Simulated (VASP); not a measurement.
# CaO (P6_3/mmc) in VASP: further runs, part 2 of 2

VASP 6.6.1.

**3. Single point, HSE06 (strain -2.5%)**

Input file POSCAR:

```
CaO
1.0
    3.8813170469      0.0000000000      0.0000000000
   -1.9406585234      3.3613191627      0.0000000000
    0.0000000000      0.0000000000      4.6511829651
Ca O
2 2
Direct
    0.3333333333      0.6666666667     -0.0625000000
    0.6666666667      0.3333333333      0.4375000000
    0.3333333333      0.6666666667      0.4375000000
    0.6666666667      0.3333333333      0.9375000000
```

Input file INCAR.step1:

```
PREC = Accurate ; ENCUT = 520
EDIFF = 1E-5 ; ISMEAR = 0
SIGMA = 0.01 ; LREAL = F
LASPH = T ; NELM = 100
ALGO = Normal ; ISIF = 2
LWAVE = T ; NBANDS = 24
GGA = PE ; KPAR = 4
```

Input file INCAR.step2:

```
PREC = Accurate ; ENCUT = 520
EDIFF = 1E-6 ; ISMEAR = 0
SIGMA = 0.01 ; LREAL = F
LASPH = T ; NELM = 100
ALGO = Normal ; ISIF = 2
LWAVE = F ; LCHARG = T
GGA = PE ; LHFCALC = T
HFSCREEN = 0.2079 ; PRECFOCK = Normal
LVHAR = T ; NBANDS = 24
ISTART = 1 ; KPAR = 4
```

Input file KPOINTS:

```
regular mesh
0
Gamma
  6 6 4
```

Potentials or basis: VASP PAW PBE potentials, release 64 (Ca_sv, O).

Run with:

```bash
> cat potpaw_PBE.64/Ca_sv/POTCAR potpaw_PBE.64/O/POTCAR > POTCAR
> cp INCAR.step1 INCAR
> mpirun -np 4 vasp_std > vasp.out
> cp INCAR.step2 INCAR
> mpirun -np 4 vasp_std > vasp.out
```

OUTCAR:

```text
PREC = Accurate
   ENCUT = 520
   EDIFF = 1E-6
   ISMEAR = 0
   LREAL = F
   LASPH = T
   NELM = 100
   ISIF = 2
   GGA = PE
   LHFCALC = T
   HFSCREEN = 0.2079
   PRECFOCK = Normal
   ISTART = 1

 ion  position               nearest neighbor table
   1  0.333  0.667  0.938-   4 2.24   4 2.24   4 2.24   3 2.33   3 2.33
   2  0.667  0.333  0.438-   3 2.24   3 2.24   3 2.24   4 2.33   4 2.33
   3  0.333  0.667  0.438-   2 2.24   2 2.24   2 2.24   1 2.33   1 2.33
   4  0.667  0.333  0.938-   1 2.24   1 2.24   1 2.24   2 2.33   2 2.33

  LATTYP: Found a hexagonal cell.
 ALAT       =     3.8813170469
 C/A-ratio  =     1.1983517216

  Lattice vectors:

 A1 = (   3.8813170469,   0.0000000000,   0.0000000000)
 A2 = (  -1.9406585234,   3.3613191627,   0.0000000000)
 A3 = (   0.0000000000,   0.0000000000,   4.6511829651)

Analysis of symmetry for initial positions (statically):
=====================================================================
 Subroutine PRICEL returns:
 Original cell was already a primitive cell.

 Routine SETGRP: Setting up the symmetry group for a
 hexagonal supercell.

 Subroutine GETGRP returns: Found 24 space group operations
 (whereof  6 operations were pure point group operations)
 out of a pool of 24 trial point group operations.

The static configuration has the point symmetry C_3v.
 The point group associated with its full space group is D_6h.

Analysis of symmetry for dynamics (positions and initial velocities):
=====================================================================
 Subroutine PRICEL returns:
 Original cell was already a primitive cell.

 Routine SETGRP: Setting up the symmetry group for a
 hexagonal supercell.

[... 128 lines left out ...]
  Thomas-Fermi vector in A             =   2.452304
   LORBIT       =      0    0 simple, 1 ext, 2 COOP (PROOUT), +10 PAW based schemes
   GGA     = PE    functional components
   LHFCALC =     T    Hartree Fock is set to
   PRECFOCK=normal    Normal, Fast or Accurate (Low or Medium for compatibility)
   ENCUT4O =  -1.0   cutoff for four orbital integrals eV
   NKREDX  =     1    reduce k-point grid by
   NKREDY  =     1    reduce k-point grid by
   NKREDZ  =     1    reduce k-point grid by
   AEXX    =    0.2500 exact exchange contribution
   HFSCREEN=    0.2079 screening length (either q_TF or 0.3 A-1)
   HFSCREENC=   0.2079 screening length for correlation (either q_TF or 0.3 A-1)
   ENCUTFOCK=  -1.0 apply spherical cutoff to Coloumb kernel
   IVDW    =     0    specifies the selected vdW correction
   LEPSILON=     F    determine dielectric tensor
   LRPA    =     F    only Hartree local field effects (RPA)
 non-spin polarized calculation
 Gauss-broadening in eV      SIGMA  =   0.01
  energy-cutoff  :      520.00
  volume of cell :       60.68
 maximum number of plane-waves:      1648
 NGX is ok and might be reduce to    30

 number of electron      31.9999980 magnetization

 Free energy of the ion-electron system (eV)
  ---------------------------------------------------
  ext. energy  EPLUGINS =         0.00000000
  ---------------------------------------------------
  free energy    TOTEN  =       -29.28662777 eV

  energy without entropy =      -29.28662777  energy(sigma->0) =      -29.28662777

 E-fermi :   0.8385     XC(G=0):  -8.0539

 val. band max:        0.7143934711   @ k =   0.0000   0.0000   0.0000
 cond. band min:       5.5706364123   @ k =   0.0000   0.0000   0.0000
 fundamental gap:      4.8562429412
 Fermi energy:         0.8384708121

 k-point     1 :       0.0000    0.0000    0.0000
  band No.  band energies     occupation
      1     -39.1236      2.00000
      2     -38.9284      2.00000
      3     -19.1508      2.00000
      4     -18.7903      2.00000
      5     -18.7903      2.00000
      6     -18.5158      2.00000
[... 556 lines left out ...]
     23      12.0246      0.00000
     24      12.0246      0.00000

------------------------ aborting loop because EDIFF is reached ----------------------------------------

  FORCE on cell =-STRESS in cart. coord.  units (eV):
  Direction    XX          YY          ZZ          XY          YZ          ZX
  --------------------------------------------------------------------------------------
  -------------------------------------------------------------------------------------
  Total        3.4054768      3.4054768      3.7906734      0.0000000      0.0000000      0.0000000
  in kB       89.9158412     89.9158412    100.0863050      0.0000000      0.0000000      0.0000000
  external PRESSURE =      93.3059958 kB  Pullay stress =       0.0000000 kB

 VOLUME and BASIS-vectors are now :
 -----------------------------------------------------------------------------
  energy-cutoff  :      520.00
  volume of cell :       60.68
      direct lattice vectors                 reciprocal lattice vectors
     3.881317047  0.000000000  0.000000000     0.257644503  0.148751123  0.000000000
    -1.940658523  3.361319163  0.000000000     0.000000000  0.297502246  0.000000000
     0.000000000  0.000000000  4.651182965     0.000000000  0.000000000  0.214999067

 POSITION                                       TOTAL-FORCE (eV/Angst)
 -----------------------------------------------------------------------------------
     -0.00000      2.24088      4.36048         0.000000     -0.000000     -0.000000
      1.94066      1.12044      2.03489        -0.000000      0.000000     -0.000000
     -0.00000      2.24088      2.03489        -0.000000      0.000000      0.000000
      1.94066      1.12044      4.36048        -0.000000      0.000000      0.000000
 -----------------------------------------------------------------------------------
    total drift:                                0.000010     -0.000006     -0.000003

  FREE ENERGIE OF THE ION-ELECTRON SYSTEM (eV)
  ---------------------------------------------------
  free  energy   TOTEN  =       -29.2866277736 eV

  energy  without entropy=      -29.2866277736  energy(sigma->0) =      -29.28662777
```

OSZICAR.step1:

```text
N       E                     dE             d eps       ncg     rms          rms(c)
DAV:   1     0.328301500116E+03    0.32830E+03   -0.16450E+04  1008   0.135E+03
DAV:   2    -0.412649348518E+01   -0.33243E+03   -0.31380E+03  1184   0.395E+02
DAV:   3    -0.291568352842E+02   -0.25030E+02   -0.24853E+02  1680   0.105E+02
DAV:   4    -0.300184185135E+02   -0.86158E+00   -0.86072E+00  1376   0.167E+01
DAV:   5    -0.300347244155E+02   -0.16306E-01   -0.16305E-01  1512   0.182E+00    0.132E+01
DAV:   6    -0.252360895924E+02    0.47986E+01   -0.21007E+01  1384   0.303E+01    0.511E+00
DAV:   7    -0.251938588267E+02    0.42231E-01   -0.25237E+00  1272   0.105E+01    0.282E+00
DAV:   8    -0.251568273328E+02    0.37031E-01   -0.39694E-01  1432   0.491E+00    0.101E+00
DAV:   9    -0.251421110860E+02    0.14716E-01   -0.12727E-01  1248   0.229E+00    0.242E-01
DAV:  10    -0.251458053529E+02   -0.36943E-02   -0.13217E-02  1144   0.799E-01    0.170E-01
DAV:  11    -0.251456712762E+02    0.13408E-03   -0.80920E-03  1272   0.527E-01    0.109E-01
DAV:  12    -0.251454850659E+02    0.18621E-03   -0.11711E-03  1192   0.260E-01    0.177E-02
DAV:  13    -0.251454883965E+02   -0.33306E-05   -0.79030E-05  1336   0.565E-02
   1 F= -.25145488E+02 E0= -.25145488E+02  d E =-.465962E-17
```

It took 17 min on 4 MPI ranks of AMD EPYC 9R45 (Zen 5), shared host; peak memory 0.3 GiB.

What came out:

```yaml
Free_energy: -29.2866 eV
Pressure: 9.3 GPa
Band_gap_on_the_k_mesh: 4.86 eV
```

Stress tensor (GPa, compression positive):
```
 8.99  0.00  0.00
 0.00  8.99  0.00
 0.00  0.00 10.01
```

Caveat: the cell differs from its parent crystal (strain -2.5%); the cell stands under pressure; the structure was generated, so it needn't be the stable form of CaO; the PAW data sets were made with another functional, which shifts forces and pressure a little.
